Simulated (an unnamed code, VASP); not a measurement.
# SnS2: VASP beside the unnamed code

The input INCAR:

```
PREC = Accurate
ENCUT = 400
EDIFF = 1E-6
ISMEAR = 0
SIGMA = 0.02
LREAL = False
LASPH = True
NELM = 120
ALGO = Normal
ISIF = 2
LWAVE = False
LCHARG = False
LDIPOL = True
IDIPOL = 3
DIPOL = 0.5 0.5 0.500
GGA = PE
IVDW = 12
NBANDS = 20
GGA_COMPAT = False
NELMDL = -8
```

KPOINTS

```
Automatic mesh
0
Gamma
  9 9 1
```

File POSCAR:

```
SnS2
1.0
    3.6650000000      0.0000000000      0.0000000000
   -1.8325000000      3.1739831049      0.0000000000
    0.0000000000      0.0000000000     31.9155374534
S Sn
2 1
Direct
    0.0000000000      0.0000000000      0.4571355553
    0.6666666667      0.3333333333      0.5428931586
    0.3333333333      0.6666666667      0.5000146772
```

Input for the unnamed code:

```yaml
crystal:
  lattice:
    - [3.665, 0.0, 0.0]
    - [-1.8325, 3.1739831049, 0.0]
    - [0.0, 0.0, 31.9155374534]
  atoms:
    - { symbol: S, position: [0.0, 0.0, 0.4571355553] }
    - { symbol: Sn, position: [0.3333333333, 0.6666666667, 0.5000146772] }
    - { symbol: S, position: [0.6666666667, 0.3333333333, 0.5428931586] }
  periodic: [true, true, false]
basis:
  ecutwfc: 420
kpoints:
  mp_grid: { grid: [9, 9, 1] }
hamiltonian:
  xc: pbe
  dispersion: d3bj
scf:
  occupations: { method: gaussian, width: 0.02 }
output:
  forces: true
  stress: true
  eigenvalues: true
```

Alike in both runs: task single point; functional PBE; dispersion D3(BJ); k mesh 9 × 9 × 1; occupations gaussian, width 0.02 eV; no spin polarisation.

|  | VASP | unnamed code |
| --- | --- | --- |
| version | VASP 6.6.1 | unnamed code |
| potentials or method | VASP PAW PBE potentials, release 64 (S, Sn_d), cutoff 400 eV | scalar-relativistic, plane waves, PAW |
| valence electrons in the cell | 26 | 26 |

```tsv
	VASP	unnamed code	unnamed code less VASP
gap on the k mesh at the Fermi level (eV)	1.98	1.98	-0.007
least direct gap on the mesh (eV)	2.14	2.14	+0.002
rms of the force components (eV/Å)	0.624	0.625	+0.0010
```

The unnamed code's warnings: structure snapped to symmetry.

Run times:

|  | VASP | unnamed code |
| --- | --- | --- |
| wall time | not given | 4.4 s |
| run on | 1 core | 1 thread |
| processor | Intel Xeon 6975P-C (Granite Rapids) | Intel Xeon Platinum 8488C (Sapphire Rapids) |
| launch command | `mpirun -np 1 vasp_std > vasp.out` | `dft run input.yaml --threads 1 --pin off --max-ram 3072MiB --backend cpu --events-out ev --progress --plain --runs-dir out` |

Each time is that of a single run on a shared host, so it is rough. A run may also have computed things that aren't shown. The unnamed code was a development build.
